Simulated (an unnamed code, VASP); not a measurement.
**Two plane-wave programs on ZnS**

POSCAR

```
ZnS
1.0
    3.8227020304      0.0000000000      0.0000000000
   -1.9113510152      3.3105570694      0.0000000000
    0.0000000000      0.0000000000     12.5200000000
Zn S
4 4
Direct
    0.0000000000      0.0000000000      0.0000000000
    0.0000000000      0.0000000000      0.5000000000
    0.3333333333      0.6666666667      0.2814536741
    0.6666666667      0.3333333333      0.7500000000
    0.0000000000      0.0000000000      0.1875000000
    0.0000000000      0.0000000000      0.6875000000
    0.3333333333      0.6666666667      0.4375000000
    0.6666666667      0.3333333333      0.9375000000
```

Contents of INCAR.step1:

```
SYSTEM = ZnS
  PREC = Accurate
  ENCUT = 520
  ISMEAR = 0
  SIGMA = 0.05
  LREAL = .FALSE.
  LASPH = .TRUE.
  NELM = 100
  NBANDS = 46
  GGA = PE
  ALGO = Normal
  EDIFF = 1E-4
  LWAVE = .TRUE.
  LCHARG = .FALSE.
```

File INCAR.step2:

```
SYSTEM = ZnS
  PREC = Accurate
  ENCUT = 520
  EDIFF = 1E-6
  ISMEAR = 0
  SIGMA = 0.05
  LREAL = .FALSE.
  LASPH = .TRUE.
  NELM = 100
  ALGO = Normal
  ISIF = 2
  LWAVE = .FALSE.
  LCHARG = .FALSE.
  METAGGA = R2SCAN
  LMIXTAU = .TRUE.
  NBANDS = 46
  ISTART = 1
```

Contents of KPOINTS:

```
regular mesh
0
G
  6 6 2
  0 0 0
```

Input for the unnamed code:

```yaml
crystal:
  lattice:
    - [3.8227020304, 0.0, 0.0]
    - [-1.9113510152, 3.3105570694, 0.0]
    - [0.0, 0.0, 12.52]
  atoms:
    - { symbol: Zn, position: [0.0, 0.0, 0.0] }
    - { symbol: Zn, position: [0.0, 0.0, 0.5] }
    - { symbol: Zn, position: [0.3333333333, 0.6666666667, 0.2814536741] }
    - { symbol: Zn, position: [0.6666666667, 0.3333333333, 0.75] }
    - { symbol: S, position: [0.0, 0.0, 0.1875] }
    - { symbol: S, position: [0.0, 0.0, 0.6875] }
    - { symbol: S, position: [0.3333333333, 0.6666666667, 0.4375] }
    - { symbol: S, position: [0.6666666667, 0.3333333333, 0.9375] }
basis:
  ecutwfc: 500
kpoints:
  mp_grid: { grid: [6, 6, 2] }
hamiltonian:
  xc: r2scan
scf:
  occupations: { method: gaussian, width: 0.05 }
output:
  forces: true
  stress: true
  eigenvalues: true
```

Alike in both runs: task single point; functional r2SCAN; k mesh 6 × 6 × 2; occupations gaussian, width 0.05 eV; no spin polarisation.

```csv
,VASP,unnamed code
version,VASP 6.6.1,unnamed code
potentials or method,"VASP PAW PBE potentials, release 64 (Zn, S)","scalar-relativistic, plane waves, PAW"
plane-wave cutoff (eV),520,500
valence electrons in the cell,72,72
```

```tsv
	VASP	unnamed code	unnamed code less VASP
gap on the k mesh at the Fermi level (eV)	1.93	1.95	+0.015
least direct gap on the mesh (eV)	1.93	1.95	+0.015
pressure (GPa)	1.2	1.1	-0.09
traceless stress, the component that is largest in VASP (GPa)	5.60	5.47	-0.133
rms of the force components (eV/Å)	1.762	1.726	-0.0363
```

VASP's potentials were made for PBE, not for r2SCAN. Atom by atom the forces differ by 0.037 eV/Å (rms over components).

Run times:

- unnamed code: 10 s of wall time on 2 threads of an Arm Neoverse V2, started by `dft run input.yaml --threads 2 --pin off --max-ram 5120MiB --backend cpu --events-out ev --progress --plain --runs-dir out`.

Each run was timed once on a host shared with other jobs, which can slow it. A run may also have computed things that aren't shown. The unnamed code was a development build.
